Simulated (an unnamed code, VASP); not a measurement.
# Two plane-wave programs on In2O3

INCAR

```
SYSTEM = In2O3
ALGO     = Normal         ! electronic algorithm
EDIFF    = 1E-6           ! SCF threshold, eV
ENCUT    = 600            ! plane-wave cutoff, eV
GGA      = PE             ! functional
GGA_COMPAT= .FALSE.      
ISIF     = 2              ! what is computed and relaxed
ISMEAR   = 0              ! smearing method
LASPH    = .TRUE.         ! aspherical terms in the spheres
LCHARG   = .TRUE.         ! write CHGCAR
LELF     = .TRUE.         ! ELF
LREAL    = .FALSE.        ! projectors in reciprocal space
LVHAR    = .TRUE.       
LWAVE    = .FALSE.        ! write WAVECAR
NBANDS   = 55             ! bands
NELM     = 120            ! most SCF steps
PREC     = Accurate       ! precision mode
SIGMA    = 0.05           ! smearing width, eV
```

File KPOINTS:

```
k-points
0
G
  6 6 6
  0 0 0
```

Contents of POSCAR:

```
In2O3
1.0
    2.6105135413      1.3027606175      5.0330283465
   -2.9645795030      1.9160208524      5.0330283465
    0.3540659617     -3.2187814699      5.0330283465
In O
4 6
Direct
    0.3572021370      0.3572021370      0.3572021370
    0.1427978630      0.1427978630      0.1427978630
    0.6427978630      0.6427978630      0.6427978630
    0.8572021370      0.8572021370      0.8572021370
    0.5465056545      0.9534943455      0.2500000000
    0.2500000000      0.5465056545      0.9534943455
    0.9534943455      0.2500000000      0.5465056545
    0.4534943455      0.0465056545      0.7500000000
    0.7500000000      0.4534943455      0.0465056545
    0.0465056545      0.7500000000      0.4534943455
```

Input for the unnamed code:

```yaml
crystal:
  lattice:
    - [2.6105135413, 1.3027606175, 5.0330283465]
    - [-2.964579503, 1.9160208524, 5.0330283465]
    - [0.3540659617, -3.2187814699, 5.0330283465]
  atoms:
    - { symbol: In, position: [0.357202137, 0.357202137, 0.357202137] }
    - { symbol: In, position: [0.142797863, 0.142797863, 0.142797863] }
    - { symbol: In, position: [0.642797863, 0.642797863, 0.642797863] }
    - { symbol: In, position: [0.857202137, 0.857202137, 0.857202137] }
    - { symbol: O, position: [0.5465056545, 0.9534943455, 0.25] }
    - { symbol: O, position: [0.25, 0.5465056545, 0.9534943455] }
    - { symbol: O, position: [0.9534943455, 0.25, 0.5465056545] }
    - { symbol: O, position: [0.4534943455, 0.0465056545, 0.75] }
    - { symbol: O, position: [0.75, 0.4534943455, 0.0465056545] }
    - { symbol: O, position: [0.0465056545, 0.75, 0.4534943455] }
basis:
  ecutwfc: 520.0
kpoints:
  mp_grid: { grid: [6, 6, 6] }
hamiltonian:
  xc: pbe
scf:
  occupations: { method: gaussian, width: 0.05 }
output:
  forces: true
  stress: true
  eigenvalues: true
```

Change from the starting cell: engineering shear strain xy -0.2200, normal strain along z +0.0233.

Alike in both runs: task single point; functional PBE; k mesh 6 × 6 × 6; occupations gaussian, width 0.05 eV; no spin polarisation.

```csv
,VASP,unnamed code
version,VASP 6.6.1,unnamed code
potentials or method,"VASP PAW PBE potentials, release 64 (In_d, O)","scalar-relativistic, plane waves, PAW"
plane-wave cutoff (eV),600,520
valence electrons in the cell,88,88
```

```tsv
	VASP	unnamed code	unnamed code less VASP
gap on the k mesh at the Fermi level (eV)	0.50	0.51	+0.015
least direct gap on the mesh (eV)	0.67	0.68	+0.014
pressure (GPa)	3.0	2.7	-0.28
traceless stress, the component that is largest in VASP (GPa)	17.33	17.09	-0.239
rms of the force components (eV/Å)	0.821	0.798	-0.0231
```

Atom by atom the forces differ by 0.028 eV/Å (rms over components).

Run times:

- unnamed code: 24 s of wall time on 2 threads of an Intel Xeon Platinum 8375C (Ice Lake), started by `dft run input.yaml --threads 2 --pin off --max-ram 4096MiB --backend cpu --events-out ev --progress --plain --runs-dir out`.

Each run was timed once on a shared host, so it is rough. A time includes anything else that the run computed. The unnamed code was a development build.
